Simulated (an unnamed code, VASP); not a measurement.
**Two plane-wave programs on ZnCu2SnS4**

```xyz
8
Lattice="-2.7070 2.7070 5.4113 2.7070 -2.7070 5.4113 2.7070 2.7070 -5.4113" Properties=species:S:1:pos:R:3 pbc="T T T"
Cu    0.0000    0.0000    0.0000
Cu    0.0000    2.7070    2.7056
Zn    2.7070    0.0000    2.7056
Sn    0.0000    0.0000    5.4113
S     4.1029    1.2761   -1.3975
S     1.2761    1.3111    1.3975
S    -1.3959    1.4309    4.0138
S     1.4309    1.3959    6.8088
```

Alike in both runs: task single point; functional r2SCAN; k mesh 6 × 6 × 6; no spin polarisation.

|  | VASP | unnamed code |
| --- | --- | --- |
| version | VASP 6.6.1 | unnamed code |
| potentials or method | VASP PAW PBE potentials, release 64 (Cu, Zn, Sn_d, S) | plane waves, PAW |
| plane-wave cutoff (eV) | 520 | 500 |
| occupations | gaussian, width 0.01 eV | fixed |
| valence electrons in the cell | 72 | 88 |

The unnamed code gave:

| Item | Value |
| --- | --- |
| gap on the k mesh at the Fermi level (eV) | 0.47 |
| pressure (GPa) | 0.0 |
| rms of the force components (eV/Å) | 0.001 |

Problem. Which values does VASP return?

Solution. gap on the k mesh at the Fermi level (eV): 0.50; pressure (GPa): 0.0; rms of the force components (eV/Å): 0.007.

VASP's potentials were made for PBE, not for r2SCAN. Atom by atom the forces differ by 0.008 eV/Å (rms over components). VASP's potentials hold 72 valence electrons a cell and the unnamed code's 88, so a difference there can come from the potentials and not from the codes.

Time and hardware:

- unnamed code: 37 s of wall time on 2 threads of an Arm Neoverse V2, started by `dft run input.yaml --threads 2 --pin off --max-ram 3686MiB --backend cpu --events-out ev --progress --plain --runs-dir out`.

Each time is that of a single run on a host shared with other jobs, which can slow it. A time includes anything else that the run computed. The unnamed code was a development build.
